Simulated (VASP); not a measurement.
# BaZnAsF (P1) in VASP: single point with PBE

Aim: the single point of BaZnAsF with PBE.

Program: VASP 6.6.1. These are calculated values, not measurements. Logs are shortened: lines on timing, memory, paths and dates and some standing lists are left out, and cuts for length are marked.

### 1 The cell of the first run

The typed cell holds 8 atoms: a = 4.215 Å, b = 4.195 Å, c = 9.578 Å, α = 89.95°, β = 89.79°, γ = 89.86°.

### 2 Single point, PBE, collinear spin, zero start

INCAR reads:

```
PREC = Accurate
ENCUT = 520
EDIFF = 1E-6
ISMEAR = -1
SIGMA = 0.1
LREAL = F
LASPH = T
NELM = 200
ALGO = Normal
ISIF = 2
LWAVE = F
LCHARG = F
ISPIN = 2
MAGMOM = 0 0 0 0 0 0 0 0
LORBIT = 11
GGA = PE
NBANDS = 48
GGA_COMPAT = F
```

KPOINTS reads:

```
Automatic mesh
0
Gamma
  4 4 2
  0 0 0.5
```

POSCAR reads:

```
BaZnAsF
1.0
    4.2151250000      0.0049670000      0.0078980000
    0.0049670000      4.1954800000      0.0018030000
    0.0179710000      0.0041030000      9.5778030000
Ba As Zn F
2 2 2 2
Direct
    0.2849940000      0.2495550000      0.3266110000
    0.6975250000      0.7328760000      0.6761510000
    0.2313420000      0.7323650000      0.0122070000
    0.8026820000      0.6824430000      0.1244600000
    0.7531400000      0.2614330000      0.0105960000
    0.1948410000      0.1818150000      0.8671100000
    0.2677770000      0.8262980000      0.5307840000
    0.7763120000      0.3316670000      0.4939930000
```

Potentials or basis: VASP PAW PBE potentials, release 64 (Ba_sv, As, Zn, F).

Launch:

```console
> cat potpaw_PBE.64/Ba_sv/POTCAR potpaw_PBE.64/As/POTCAR potpaw_PBE.64/Zn/POTCAR potpaw_PBE.64/F/POTCAR > POTCAR
> mpirun -np 1 vasp_std > vasp.out
```

OUTCAR:

```text
PREC = Accurate
   ENCUT = 520
   EDIFF = 1E-6
   ISMEAR = -1
   LREAL = F
   LASPH = T
   NELM = 200
   ISIF = 2
   ISPIN = 2
   LORBIT = 11
   GGA = PE

 ion  position               nearest neighbor table
   1  0.285  0.250  0.327-   7 2.64   8 2.65   8 2.69   7 3.11   4 3.34   4 3.43   5 3.61   3 3.64
                             4 3.69   3 3.72   4 3.76   5 3.77   2 4.29   2 4.35   2 4.62   2 4.69
   2  0.698  0.733  0.676-   7 2.32   8 2.45   7 2.80   8 3.08   6 3.37   6 3.37   6 3.62   6 3.63
                             3 3.76   5 3.77   1 4.29   1 4.35   1 4.62   1 4.69
   3  0.231  0.732  0.012-   4 2.11   6 2.35   4 2.65   6 2.70   5 2.83   5 2.95   1 3.64   1 3.72
                             2 3.76
   4  0.803  0.682  0.124-   5 2.09   3 2.11   3 2.65   5 2.67   1 3.34   1 3.43   1 3.69   1 3.76

   5  0.753  0.261  0.011-   4 2.09   6 2.33   4 2.67   6 2.75   3 2.83   3 2.95   1 3.61   2 3.77
                             1 3.77
   6  0.195  0.182  0.867-   5 2.33   3 2.35   3 2.70   5 2.75   2 3.37   2 3.37   2 3.62   2 3.63

   7  0.268  0.826  0.531-   2 2.32   1 2.64   2 2.80   1 3.11
   8  0.776  0.332  0.494-   2 2.45   1 2.65   1 2.69   2 3.08

  LATTYP: Found a triclinic cell.
 ALAT       =     4.2151353258
 B/A-ratio  =     2.2722451352
 C/A-ratio  =     0.9953377539
 COS(alpha) =     0.0008603536
 COS(beta)  =     0.0023630662
 COS(gamma) =     0.0037505348

  Lattice vectors:

 A1 = (  -4.2151250000,  -0.0049670000,  -0.0078980000)
 A2 = (  -0.0179710000,  -0.0041030000,  -9.5778030000)
 A3 = (  -0.0049670000,  -4.1954800000,  -0.0018030000)

Analysis of symmetry for initial positions (statically):
=====================================================================
 Subroutine PRICEL returns:
 Original cell was already a primitive cell.

 Routine SETGRP: Setting up the symmetry group for a
 triclinic supercell.

 Subroutine GETGRP returns: Found  1 space group operations
 (whereof  1 operations were pure point group operations)
 out of a pool of  2 trial point group operations.

The static configuration has the point symmetry C_1 .

Analysis of symmetry for dynamics (positions and initial velocities):
=====================================================================
 Subroutine PRICEL returns:
 Original cell was already a primitive cell.

 Routine SETGRP: Setting up the symmetry group for a
 triclinic supercell.

 Subroutine GETGRP returns: Found  1 space group operations
[... 160 lines left out ...]

 Free energy of the ion-electron system (eV)
  ---------------------------------------------------
  ext. energy  EPLUGINS =         0.00000000
  ---------------------------------------------------
  free energy    TOTEN  =       -28.60192529 eV

  energy without entropy =      -28.50414463  energy(sigma->0) =      -28.55303496

 E-fermi :   3.9926     XC(G=0):  -9.6277

 val. band max:        3.9684009333   @ k =  -0.2500   0.5000   0.2500
 cond. band min:       3.9978525240   @ k =   0.2500   0.5000   0.2500
 fundamental gap:      0.0294515907
 Fermi energy:         3.9926084820

 spin component 1

 k-point     1 :       0.0000    0.0000    0.2500
  band No.  band energies     occupation
      1     -24.6782      1.00000
      2     -24.0297      1.00000
      3     -20.3354      1.00000
      4     -20.1974      1.00000
      5     -11.3171      1.00000
      6      -9.7692      1.00000
[... 773 lines left out ...]
     45       8.6421      0.00000
     46       9.0131      0.00000
 Fermi energy:         3.9926084820

 spin component 2

 k-point     1 :       0.0000    0.0000    0.2500
  band No.  band energies     occupation
      1     -24.6782      1.00000
      2     -24.0296      1.00000
      3     -20.3354      1.00000
      4     -20.1974      1.00000
      5     -11.3171      1.00000
      6      -9.7692      1.00000
[... 773 lines left out ...]
     45       8.6421      0.00000
     46       9.0131      0.00000
 [bands above 46 left out]

------------------------ aborting loop because EDIFF is reached ----------------------------------------

  FORCE on cell =-STRESS in cart. coord.  units (eV):
  Direction    XX          YY          ZZ          XY          YZ          ZX
  --------------------------------------------------------------------------------------
  -------------------------------------------------------------------------------------
  Total       21.9050066     14.7179801     10.6865227      0.6278734      2.5027095     -3.1588736
  in kB      207.2040166    139.2204372    101.0860426      5.9391852     23.6736502    -29.8804426
  external PRESSURE =     149.1701655 kB  Pullay stress =       0.0000000 kB

 VOLUME and BASIS-vectors are now :
 -----------------------------------------------------------------------------
  energy-cutoff  :      520.00
  volume of cell :      169.38
      direct lattice vectors                 reciprocal lattice vectors
     4.215125000  0.004967000  0.007898000     0.237242053 -0.000280678 -0.000445021
     0.004967000  4.195480000  0.001803000    -0.000280678  0.238352126 -0.000101580
     0.017971000  0.004103000  9.577803000    -0.000195581 -0.000044638  0.104408464

 POSITION                                       TOTAL-FORCE (eV/Angst)
 -----------------------------------------------------------------------------------
      1.20839      1.04976      3.13092        -0.057457     -0.123366      0.344922
      2.95595      3.08101      6.48287         1.360514      0.251576      1.142021
      0.97899      3.07382      0.12006         4.449829      0.017278     -2.384100
      3.38903      2.86767      1.19962        -3.824133      3.341596      6.199777
      3.17607      1.10062      0.10791        -1.820996     -3.760587     -2.243627
      0.83777      0.76733      8.30688         1.080122      1.078693     -1.176158
      1.14236      3.47022      5.08735        -1.157324     -0.064853     -1.205549
      3.28278      1.39739      4.73810        -0.030554     -0.740337     -0.677284
 -----------------------------------------------------------------------------------
    total drift:                                0.000614      0.000465      0.001931

  FREE ENERGIE OF THE ION-ELECTRON SYSTEM (eV)
  ---------------------------------------------------
  free  energy   TOTEN  =       -28.6019252866 eV

  energy  without entropy=      -28.5041446304  energy(sigma->0) =      -28.55303496

 total charge

# of ion       s       p       d       tot
------------------------------------------
    1        2.003   5.612   0.280   7.894
    2        2.014   5.619   0.343   7.976
    3        1.293   1.536   0.089   2.918
    4        1.253   1.681   0.093   3.026
    5        0.700   0.540   9.767  11.006
    6        0.714   0.459   9.715  10.889
    7        1.740   4.365   0.000   6.105
    8        1.737   4.359   0.000   6.096
--------------------------------------------------
tot         11.454  24.170  20.287  55.911

 magnetization (x)

# of ion       s       p       d       tot
------------------------------------------
    1       -0.000   0.000  -0.000  -0.000
    2        0.000  -0.000  -0.000   0.000
    3        0.000  -0.000  -0.000  -0.000
    4       -0.000  -0.000  -0.000  -0.000
    5       -0.000  -0.000   0.000   0.000
    6       -0.000   0.000  -0.000   0.000
    7        0.000  -0.000   0.000  -0.000
    8       -0.000  -0.000   0.000  -0.000
--------------------------------------------------
tot          0.000  -0.000   0.000  -0.000
```

Run time: 6.2 min. Hardware: 1 thread of Intel Xeon 8481C, shared host; peak memory 0.44 GiB.

What came out:

* Free energy: -28.6019 eV
* Pressure: 14.9 GPa
* Largest force: 8.014 eV/Å
* Band gap on the k mesh: zero (filled and empty bands overlap)
* Net moment: 0.00 μB per cell
* Valence electrons inside the program's atomic spheres: Ba 7.89, 7.98; As 2.92, 3.03; Zn 11.01, 10.89; F 6.11, 6.10

Forces on the atoms (eV/Å):
```
Ba  -0.057 -0.123  0.345
Ba   1.361  0.252  1.142
As   4.450  0.017 -2.384
As  -3.824  3.342  6.200
Zn  -1.821 -3.761 -2.244
Zn   1.080  1.079 -1.176
F   -1.157 -0.065 -1.206
F   -0.031 -0.740 -0.677
```

Levels at points of the mesh, in eV from the Fermi level:
Spin up:
```csv
k point,band 32,band 33,band 34,band 35,band 36,band 37
"(0.00, 0.00, 0.25)",-2.63,-1.17,-0.71,0.26,1.16,1.47
```
Spin down:
```
           k point  band 32  band 33  band 34  band 35  band 36  band 37
(0.00, 0.00, 0.25)    -2.63    -1.17    -0.71     0.26     1.16     1.47
```

Caveat: the k points lie up to 0.37 Å⁻¹ apart; semilocal functionals underestimate gaps, and a narrow one can read as zero; spin-orbit coupling is left out, which moves the levels of the heavy elements; forces of over 1 eV/Å act on the atoms, so gaps and moduli don't describe the material at rest.

The gap in the log of VASP goes by the Fermi energy; the results here count the filled bands.